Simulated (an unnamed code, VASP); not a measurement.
ZrS2: VASP beside the unnamed code

INCAR

```
ALGO     = Normal         # electronic algorithm
DIPOL    = 0.5 0.5 0.625
EDIFF    = 1E-6           # SCF threshold, eV
ENCUT    = 520            # plane-wave cutoff, eV
GGA      = PS             # functional
IDIPOL   = 3            
ISIF     = 2              # what is computed and relaxed
ISMEAR   = 0              # smearing method
IVDW     = 12             # dispersion correction
LASPH    = True           # aspherical terms in the spheres
LCHARG   = True           # write CHGCAR
LDIPOL   = True         
LELF     = True           # ELF
LREAL    = False          # projectors in reciprocal space
LVACPOTAV= True         
LVHAR    = True         
LWAVE    = False          # write WAVECAR
NBANDS   = 46             # bands
NELM     = 100            # most SCF steps
PREC     = Accurate       # precision mode
SIGMA    = 0.04           # smearing width, eV
```

File KPOINTS:

```
k-points
0
Gamma
  6 6 1
```

Contents of POSCAR:

```
ZrS2
1.0
    6.2444281070      0.0000000000      0.0000000000
   -3.1222140535      5.4078333728      0.0000000000
    0.0000000000      0.0000000000     24.2400000000
S Zr
6 3
Direct
    0.6666670000      0.6666670000      0.5653843827
    0.3354182747      0.9963910576      0.5653640260
    1.0056982897      0.3354635353      0.5653603349
    0.3363279218      0.3307471966      0.6853888693
    1.0000217174      0.6657132667      0.6853868483
    0.6713139004      1.0020813226      0.6853891262
    0.3358976951      0.6661810241      0.6267684071
    0.0025595263     -0.0004797729      0.6248127258
    0.6692144716      0.3328392414      0.6242103939
```

Input for the unnamed code:

```yaml
crystal:
  lattice:
    - [6.244428107, 0.0, 0.0]
    - [-3.1222140535, 5.4078333728, 0.0]
    - [0.0, 0.0, 24.24]
  atoms:
    - { symbol: S, position: [0.666667, 0.666667, 0.5653843827] }
    - { symbol: S, position: [0.3354182747, 0.9963910576, 0.565364026] }
    - { symbol: S, position: [1.0056982897, 0.3354635353, 0.5653603349] }
    - { symbol: Zr, position: [0.3358976951, 0.6661810241, 0.6267684071] }
    - { symbol: Zr, position: [0.0025595263, -0.0004797729, 0.6248127258] }
    - { symbol: Zr, position: [0.6692144716, 0.3328392414, 0.6242103939] }
    - { symbol: S, position: [0.3363279218, 0.3307471966, 0.6853888693] }
    - { symbol: S, position: [1.0000217174, 0.6657132667, 0.6853868483] }
    - { symbol: S, position: [0.6713139004, 1.0020813226, 0.6853891262] }
basis:
  ecutwfc: 420
kpoints:
  mp_grid: { grid: [6, 6, 1] }
hamiltonian:
  xc: pbesol
  dispersion: d3bj
  pseudopotentials: { kind: paw, paw: { folder: soft_1 } }
scf:
  occupations: { method: gaussian, width: 0.04 }
  n_extra_bands: 9
  max_iter: 160
output:
  forces: true
  eigenvalues: true
efield:
  axis: 3
  dipole_correction: true
```

Alike in both runs: task single point; functional PBEsol; dispersion D3(BJ); k mesh 6 × 6 × 1; occupations gaussian, width 0.04 eV; no spin polarisation.

|  | VASP | unnamed code |
| --- | --- | --- |
| version | VASP 6.6.1 | unnamed code |
| potentials or method | VASP PAW PBE potentials, release 64 (S, Zr_sv), cutoff 520 eV | scalar-relativistic, plane waves, PAW |
| valence electrons in the cell | 72 | 72 |

```csv
,VASP,unnamed code,unnamed code less VASP
gap on the k mesh at the Fermi level (eV),0.96,0.96,+0.002
least direct gap on the mesh (eV),1.55,1.54,-0.004
rms of the force components (eV/Å),0.036,0.030,-0.0051
```

VASP's potentials were made for PBE, not for PBEsol, and the unnamed code warns of the same on its side.

Run times:

|  | VASP | unnamed code |
| --- | --- | --- |
| wall time | not given | 11 s |
| run on | 1 core | 4 threads |
| processor | Intel Xeon Platinum 8488C (Sapphire Rapids) | Intel Xeon 6975P-C (Granite Rapids) |
| launch command | `mpirun -np 1 vasp_std > vasp.out` | `dft run input.yaml --threads 4 --pin off --max-ram 11264MiB --backend cpu --events-out ev --progress --plain --runs-dir out` |

Each run was timed once on a host shared with other jobs, which can slow it. A time includes anything else that the run computed. The unnamed code was a development build.
